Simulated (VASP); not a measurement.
# Ge (Cmmm) in VASP: further runs, part 2 of 2

VASP 6.6.1. The steps go on from the part before.

### 3 Single point, PBEsol

File INCAR:

```
SYSTEM = Ge
PREC = Accurate
ENCUT = 520
EDIFF = 1E-6
ISMEAR = 0
SIGMA = 0.15
LREAL = .False.
LASPH = .True.
NELM = 100
ALGO = Normal
ISIF = 2
LWAVE = .False.
LCHARG = .False.
GGA = PS
NBANDS = 13
```

File KPOINTS:

```
regular mesh
0
Gamma
  28 28 26
  0 0 0
```

File POSCAR:

```
Ge
1.0
    1.3603016240     -2.4788570173      0.0000000000
    1.3603016240      2.4788570173      0.0000000000
    0.0000000000      0.0000000000      2.7301004696
Ge
1
Direct
    0.5000000000      0.5000000000      0.0000000000
```

Potentials or basis: VASP PAW PBE potentials, release 64 (Ge_d).

Started as:

```bash
$ cat potpaw_PBE.64/Ge_d/POTCAR > POTCAR
$ mpirun -np 1 vasp_std > vasp.out
```

OUTCAR:

```text
SYSTEM = Ge
   PREC = Accurate
   ENCUT = 520
   EDIFF = 1E-6
   ISMEAR = 0
   LREAL = .False.
   LASPH = .True.
   NELM = 100
   ISIF = 2
   GGA = PS

 ion  position               nearest neighbor table
   1  0.500  0.500  0.000-

  LATTYP: Found a base centered orthorhombic cell.
 ALAT       =     2.7206032480
 B/A-ratio  =     1.8222848327
 C/A-ratio  =     1.0034908514

  Lattice vectors:

 A1 = (   1.3603016240,  -2.4788570173,   0.0000000000)
 A2 = (   1.3603016240,   2.4788570173,   0.0000000000)
 A3 = (   0.0000000000,   0.0000000000,   2.7301004696)

Analysis of symmetry for initial positions (statically):
=====================================================================
 Subroutine PRICEL returns:
 Original cell was already a primitive cell.

 Routine SETGRP: Setting up the symmetry group for a
 base centered orthorhombic supercell.

 Subroutine GETGRP returns: Found  8 space group operations
 (whereof  8 operations were pure point group operations)
 out of a pool of  8 trial point group operations.

The static configuration has the point symmetry D_2h.

Analysis of symmetry for dynamics (positions and initial velocities):
=====================================================================
 Subroutine PRICEL returns:
 Original cell was already a primitive cell.

 Routine SETGRP: Setting up the symmetry group for a
 base centered orthorhombic supercell.

 Subroutine GETGRP returns: Found  8 space group operations
 (whereof  8 operations were pure point group operations)
 out of a pool of  8 trial point group operations.

The dynamic configuration has the point symmetry D_2h.

 Subroutine INISYM returns: Found  8 space group operations
 (whereof  8 operations are pure point group operations),
 and found     1 'primitive' translations

----------------------------------------------------------------------------------------

                                     Primitive cell

  volume of cell :      18.4118
[... 114 lines left out ...]
   AEXX    =    0.0000 exact exchange contribution
   IVDW    =     0    specifies the selected vdW correction
   LEPSILON=     F    determine dielectric tensor
   LRPA    =     F    only Hartree local field effects (RPA)
 non-spin polarized calculation
 Gauss-broadening in eV      SIGMA  =   0.15
  energy-cutoff  :      520.00
  volume of cell :       18.41
 maximum number of plane-waves:       510
 NGX is ok and might be reduce to    24

 number of electron      13.9999998 magnetization

 Free energy of the ion-electron system (eV)
  ---------------------------------------------------
  ext. energy  EPLUGINS =         0.00000000
  ---------------------------------------------------
  free energy    TOTEN  =        -4.73493240 eV

  energy without entropy =       -4.73027637  energy(sigma->0) =       -4.73260439

 E-fermi :   6.7677     XC(G=0): -11.5008

 val. band max:        6.7633177721   @ k =   0.4643   0.3214   0.3846
 cond. band min:       6.7758778464   @ k =   0.2500   0.2500   0.1923
 fundamental gap:      0.0125600743
 Fermi energy:         6.7677031060

 k-point     1 :       0.0000    0.0000    0.0000
  band No.  band energies     occupation
      1     -17.9432      2.00000
      2     -17.8861      2.00000
      3     -17.8379      2.00000
      4     -17.7090      2.00000
      5     -17.6949      2.00000
      6      -6.6650      2.00000
      7      12.4755      0.00000
      8      15.4005      0.00000
      9      16.2760      0.00000
     10      16.5594      0.00000
     11      20.6500      0.00000
     12      22.4982      0.00000
     13      22.8471      0.00000
[... 354 lines left out ...]
  band No.  band energies     occupation
      1     -17.9223      2.00000
      2     -17.8332      2.00000
      3     -17.7567      2.00000
      4     -17.7381      2.00000
      5     -17.7202      2.00000
      6      -3.6036      2.00000
      7       5.0709      2.00000
      8      11.4994      0.00000
      9      15.3005      0.00000
     10      15.8603      0.00000
     11      19.6741      0.00000
     12      25.7108      0.00000
     13      26.7642      0.00000

 [... further k-points ...]

------------------------ aborting loop because EDIFF is reached ----------------------------------------

  FORCE on cell =-STRESS in cart. coord.  units (eV):
  Direction    XX          YY          ZZ          XY          YZ          ZX
  --------------------------------------------------------------------------------------
  -------------------------------------------------------------------------------------
  Total        0.5177910      0.2147346     -0.6046432     -0.0000000      0.0000000      0.0000000
  in kB       45.0577811     18.6860411    -52.6155921     -0.0000000      0.0000000      0.0000000
  external PRESSURE =       3.7094100 kB  Pullay stress =       0.0000000 kB

 VOLUME and BASIS-vectors are now :
 -----------------------------------------------------------------------------
  energy-cutoff  :      520.00
  volume of cell :       18.41
      direct lattice vectors                 reciprocal lattice vectors
     1.360301624 -2.478857017  0.000000000     0.367565539 -0.201705865  0.000000000
     1.360301624  2.478857017  0.000000000     0.367565539  0.201705865  0.000000000
     0.000000000  0.000000000  2.730100470     0.000000000  0.000000000  0.366286886

 POSITION                                       TOTAL-FORCE (eV/Angst)
 -----------------------------------------------------------------------------------
      1.36030      0.00000      0.00000         0.000000     -0.000000      0.000000
 -----------------------------------------------------------------------------------
    total drift:                               -0.000000     -0.000000     -0.000000

  FREE ENERGIE OF THE ION-ELECTRON SYSTEM (eV)
  ---------------------------------------------------
  free  energy   TOTEN  =        -4.7349324048 eV

  energy  without entropy=       -4.7302763746  energy(sigma->0) =       -4.73260439
```

OSZICAR:

```text
N       E                     dE             d eps       ncg     rms          rms(c)
DAV:   1     0.614422019352E+02    0.61442E+02   -0.70701E+03 83166   0.298E+03
DAV:   2     0.497940679867E+00   -0.60944E+02   -0.58024E+02 81592   0.405E+02
DAV:   3    -0.468707743163E+01   -0.51850E+01   -0.51593E+01 87941   0.697E+01
DAV:   4    -0.475593304377E+01   -0.68856E-01   -0.68846E-01 88242   0.869E+00
DAV:   5    -0.475660177808E+01   -0.66873E-03   -0.66873E-03 90162   0.946E-01    0.147E+00
DAV:   6    -0.474102114306E+01    0.15581E-01   -0.12715E-02 96172   0.262E+00    0.800E-01
DAV:   7    -0.473520799744E+01    0.58131E-02   -0.67478E-03 94488   0.160E+00    0.937E-02
DAV:   8    -0.473493113093E+01    0.27687E-03   -0.74668E-04 93009   0.666E-01    0.329E-02
DAV:   9    -0.473493249858E+01   -0.13677E-05   -0.11041E-05 94032   0.507E-02    0.598E-03
DAV:  10    -0.473493240478E+01    0.93798E-07   -0.26324E-07 61402   0.869E-03
   1 F= -.47349324E+01 E0= -.47326044E+01  d E =-.465603E-02
```

Run time: 2.8 min. Hardware: 1 thread of Intel Xeon 6975P-C (Granite Rapids), shared host; peak memory 0.7 GiB.

Results:

* Free energy: -4.7349 eV
* Pressure: 0.4 GPa
* Band gap on the k mesh: zero (bands 7 and 8 overlap by 9.31 eV)

Caveat: the stress differs along the axes, from -5 to 5 GPa; the PAW data sets were made with another functional, which shifts forces and pressure a little.

### 4 Single point, PBEsol

File INCAR:

```
SYSTEM = Ge
PREC = Accurate
ENCUT = 520
EDIFF = 1E-7
ISMEAR = 0
SIGMA = 0.15
LREAL = .False.
LASPH = .True.
NELM = 100
ALGO = Normal
ISIF = 2
LWAVE = .False.
LCHARG = .True.
GGA = PS
LELF = .True.
LVHAR = .True.
NBANDS = 13
```

File KPOINTS:

```
Automatic mesh
0
Gamma
  28 28 26
  0 0 0
```

File POSCAR:

```
Ge
1.0
    1.4215725881     -2.5905101657      0.0000000000
    1.4215725881      2.5905101657      0.0000000000
    0.0000000000      0.0000000000      2.4998329138
Ge
1
Direct
    0.5000000000      0.5000000000      0.0000000000
```

Started as:

```bash
$ cat potpaw_PBE.64/Ge_d/POTCAR > POTCAR
$ mpirun -np 1 vasp_std > vasp.out
```

Wall time 3.1 min (1 thread of Intel Xeon 6975P-C (Granite Rapids), shared host); peak memory 0.7 GiB.

Results (log left out):

```
Free energy            : -4.7001 eV
Pressure               : 1.1 GPa
Band gap on the k mesh : zero (bands 7 and 8 overlap by 10.18 eV)
```

Stress tensor (GPa, compression positive):
```
-3.93  0.00  0.00
 0.00 -5.27  0.00
 0.00  0.00 12.42
```

Levels at points of the mesh, in eV from the Fermi level:
```tsv
k point	band 3	band 4	band 5	band 6	band 7	band 8	band 9	band 10	band 11	band 12
(0.00, 0.00, 0.00)	-24.63	-24.49	-24.48	-13.44	6.53	7.51	9.35	11.02	12.61	13.98
(0.50, 0.00, 0.00)	-24.54	-24.52	-24.50	-8.69	-5.80	2.86	6.96	13.05	18.85	18.85
(0.50, 0.50, 0.00)	-24.54	-24.52	-24.48	-9.27	-5.94	4.09	8.12	12.59	18.29	18.67
(0.00, 0.00, 0.50)	-24.62	-24.61	-24.46	-8.33	-6.11	10.48	11.47	15.48	16.81	17.02
(0.50, 0.00, 0.50)	-24.64	-24.53	-24.37	-3.06	-2.41	-1.68	3.54	6.82	12.32	12.93
(0.50, 0.50, 0.50)	-24.63	-24.53	-24.38	-3.73	-2.83	-1.78	3.29	8.06	13.58	14.12
```

Caveat: the stress differs along the axes, from -5 to 12 GPa; the PAW data sets were made with another functional, which shifts forces and pressure a little.

### 5 Single point, PBEsol

File INCAR:

```
PREC = Accurate
ENCUT = 520
EDIFF = 1E-7
ISMEAR = 0
SIGMA = 0.15
LREAL = F
LASPH = T
NELM = 100
ALGO = Normal
ISIF = 2
LWAVE = F
LCHARG = F
GGA = PS
NBANDS = 13
```

File KPOINTS:

```
regular mesh
0
Gamma
  28 28 26
```

File POSCAR:

```
Ge
1.0
    1.3393705779     -2.4407146894      0.0000000000
    1.3393705779      2.4407146894      0.0000000000
    0.0000000000      0.0000000000      2.8160966356
Ge
1
Direct
    0.5000000000      0.5000000000      0.0000000000
```

Started as:

```bash
$ cat potpaw_PBE.64/Ge_d/POTCAR > POTCAR
$ mpirun -np 1 vasp_std > vasp.out
```

Wall time 2.8 min (1 thread of Intel Xeon 6975P-C (Granite Rapids), shared host); peak memory 0.7 GiB.

Results (log left out):

- Free energy: -4.6907 eV
- Pressure: 1.4 GPa
- Band gap on the k mesh: zero (bands 7 and 8 overlap by 8.39 eV)

Stress tensor (GPa, compression positive):
```
 7.93  0.00  0.00
 0.00  5.46  0.00
 0.00  0.00 -9.16
```

Levels at points of the mesh, in eV from the Fermi level:
```
           k point  band 3  band 4  band 5  band 6  band 7  band 8  band 9  band 10  band 11  band 12
(0.00, 0.00, 0.00)  -24.62  -24.49  -24.48  -13.48    4.57    8.54    9.37    10.60    14.48    16.37
(0.50, 0.00, 0.00)  -24.57  -24.51  -24.46   -7.37   -5.71    4.71    8.74     9.31    14.83    15.04
(0.50, 0.50, 0.00)  -24.57  -24.49  -24.47   -8.09   -5.91    6.16    8.75    10.04    14.55    14.77
(0.00, 0.00, 0.50)  -24.58  -24.54  -24.52  -10.42   -6.15   11.66   12.90    17.34    18.29    19.11
(0.50, 0.00, 0.50)  -24.56  -24.47  -24.42   -3.94   -3.27   -1.17    3.43     7.00    12.35    14.37
(0.50, 0.50, 0.50)  -24.54  -24.47  -24.43   -4.74   -3.43   -1.71    3.10     8.47    13.81    15.67
```

Caveat: the stress differs along the axes, from -9 to 8 GPa; the PAW data sets were made with another functional, which shifts forces and pressure a little.

### 6 Summary

```tsv
cell	gap on the mesh (eV)	pressure (GPa)
a = 2.913, b = 2.913, c = 2.572 Å, angles 90.0, 90.0, 122.5°, 1 atom	none	0.0
a = 2.828, b = 2.828, c = 2.730 Å, angles 90.0, 90.0, 122.5°, 1 atom	none	0.4
a = 2.955, b = 2.955, c = 2.500 Å, angles 90.0, 90.0, 122.5°, 1 atom	none	1.1
a = 2.784, b = 2.784, c = 2.816 Å, angles 90.0, 90.0, 122.5°, 1 atom	none	1.4
```

Alike in all rows: task single point; level PBEsol; potentials or basis VASP PAW PBE potentials, release 64 (Ge_d); no spin polarisation; k mesh 28 × 28 × 26; cutoff (eV) 520; smearing gaussian 0.15 eV.

Caveats: the PAW data sets were made with another functional, which shifts forces and pressure a little; the stress differs along the axes, from -3 to 5 GPa (at least some runs); the stress differs along the axes, from -5 to 5 GPa (at least some runs); the stress differs along the axes, from -5 to 12 GPa (at least some runs); the stress differs along the axes, from -9 to 8 GPa (at least some runs).

Total energies depend on the potentials used, so only differences within one code and one set of settings carry meaning.
